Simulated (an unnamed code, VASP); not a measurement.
# One calculation of MgCdO, two programs

INCAR

```
  PREC = Accurate
  ENCUT = 600
  EDIFF = 1E-7
  ISMEAR = 0
  SIGMA = 0.1
  LREAL = F
  LASPH = T
  NELM = 60
  ALGO = Normal
  ISIF = 3
  LWAVE = F
  LCHARG = F
  GGA = PE
  IBRION = 2
  NSW = 90
  EDIFFG = -0.04
```

The input KPOINTS:

```
regular mesh
0
Gamma
  6 6 4
```

File POSCAR:

```
MgCdO
1.0
    3.6122716100      0.0000000000      0.0000000000
    0.0000000000      3.6122716100      0.0000000000
    0.0000000000      0.0000000000      6.2113693400
Mg Cd O
2 2 2
Direct
    0.0000000000      0.5000000000      0.6277660100
    0.5000000000      0.0000000000      0.3722339900
    0.0000000000      0.5000000000      0.1668660000
    0.5000000000      0.0000000000      0.8331340000
    0.0000000000      0.0000000000      0.0000000000
    0.5000000000      0.5000000000      0.0000000000
```

Input for the unnamed code:

```yaml
crystal:
  lattice:
    - [3.61227161, 0.0, 0.0]
    - [0.0, 3.61227161, 0.0]
    - [0.0, 0.0, 6.21136934]
  atoms:
    - { symbol: Mg, position: [0.0, 0.5, 0.62776601] }
    - { symbol: Mg, position: [0.5, 0.0, 0.37223399] }
    - { symbol: Cd, position: [0.0, 0.5, 0.166866] }
    - { symbol: Cd, position: [0.5, 0.0, 0.833134] }
    - { symbol: O, position: [0.0, 0.0, 0.0] }
    - { symbol: O, position: [0.5, 0.5, 0.0] }
basis:
  ecutwfc: 420
kpoints:
  mp_grid: { grid: [6, 6, 4] }
hamiltonian:
  xc: pbe
scf:
  occupations: { method: gaussian, width: 0.1 }
  lower_state_search: "off"
output:
  forces: true
  stress: true
  eigenvalues: true
relax:
  adjacent_minimum: "off"
  f_tol: 0.04
  max_steps: 70
  cell: { stress_tol: 0.4 }
```

Change from the starting cell: species swapped into the DyClO type (P4/nmm, No. 129).

Alike in both runs: task relaxation of cell and atoms; functional PBE; k mesh 6 × 6 × 4; occupations gaussian, width 0.1 eV; no spin polarisation.

```csv
,VASP,unnamed code
version,VASP 6.6.1,unnamed code
potentials or method,"VASP PAW PBE potentials, release 64 (Mg, Cd, O), cutoff 600 eV","scalar-relativistic, plane waves, PAW"
valence electrons in the cell,40,72
```

The unnamed code gave:

| Property | Result |
| --- | --- |
| gap on the k mesh at the Fermi level, each at its own relaxed structure (eV) | none |
| relaxed volume (Å³/atom) | 19.49 |
| relaxed cell length with the largest relative difference (Å) | 7.251 |

Question: Estimate VASP's values.

Answer: gap on the k mesh at the Fermi level, each at its own relaxed structure (eV): none; relaxed volume (Å³/atom): 19.50; relaxed cell length with the largest relative difference (Å): 7.209.

A gap of «none» marks a metal or a gap that the smearing closes. VASP's potentials hold 40 valence electrons a cell and the unnamed code's 72, so a difference there can come from the potentials and not from the codes.

Noted on VASP's run: the volume moved by over 15 %.

Cost of the runs:

|  | unnamed code | VASP |
| --- | --- | --- |
| wall time | 70 s | not given |
| run on | 1 thread | 1 core |
| processor | Intel Xeon 6975P-C (Granite Rapids) | Intel Xeon 8259CL |
| launch command | `dft run input.yaml --threads 1 --pin off --max-ram 2560MiB --backend cpu --events-out ev --progress --plain --runs-dir out` | `mpirun -np 1 vasp_std > vasp.out` |

Each time is that of a single run on a shared host, so it is rough. The unnamed code's time covers its whole relaxation, of 18 steps. The unnamed code was a development build.
